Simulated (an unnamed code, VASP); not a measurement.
**Two plane-wave programs on PdPtSe2**

```xyz
4
Lattice="3.5618 0.0000 0.0000 -1.7809 3.0846 0.0000 0.0000 0.0000 7.8923" Properties=species:S:1:pos:R:3 pbc="T T T"
Pd    0.0000    2.0564    0.0000
Pt    1.7809    1.0282    3.9462
Se    0.0000    2.0564    5.4929
Se    0.0000    2.0564    2.3994
```

Change from the starting cell: species swapped into the TaInSe2 type (P-6m2, No. 187).

Alike in both runs: functional PBE; k mesh 5 × 5 × 2; occupations gaussian, width 0.15 eV; no spin polarisation.

The unnamed code relaxed the structure, and its values are those at the end. VASP's run is a single point on that final structure, the one shown.

|  | VASP | unnamed code |
| --- | --- | --- |
| version | VASP 6.6.1 | unnamed code |
| potentials or method | VASP PAW PBE potentials, release 64 (Pd, Pt, Se) | scalar-relativistic, plane waves, PAW |
| plane-wave cutoff (eV) | 500 | 420 |
| valence electrons in the cell | 32 | 68 |

The unnamed code gave:

- gap on the k mesh at the Fermi level (eV): none
- pressure (GPa): 0.0
- rms of the force components (eV/Å): 0.001

Question: Which values does VASP return?

Answer: gap on the k mesh at the Fermi level (eV): none; pressure (GPa): 0.0; rms of the force components (eV/Å): 0.004.

A gap of «none» marks a metal or a gap that the smearing closes. The functional is the same, so the differences come from potentials, cutoffs and numerics. VASP's potentials hold 32 valence electrons a cell and the unnamed code's 68, so a difference there can come from the potentials and not from the codes.

The k mesh is coarse, so the values compare programs but aren't converged. Neither program's run includes spin-orbit coupling.

How long it took:

|  | unnamed code | VASP |
| --- | --- | --- |
| wall time | 12 s | not given |
| run on | 1 thread | 1 core |
| processor | AMD EPYC 9R45 (Zen 5) | Intel Xeon 8259CL |
| launch command | `dft run input.yaml --threads 1 --pin off --max-ram 2560MiB --backend cpu --events-out ev --progress --plain --runs-dir out` | `mpirun -np 1 vasp_std > vasp.out` |

Each run was timed once on a shared host, so it is rough. The unnamed code's time covers its whole relaxation, of 7 steps. The unnamed code was a development build. These times show the scale of the cost.
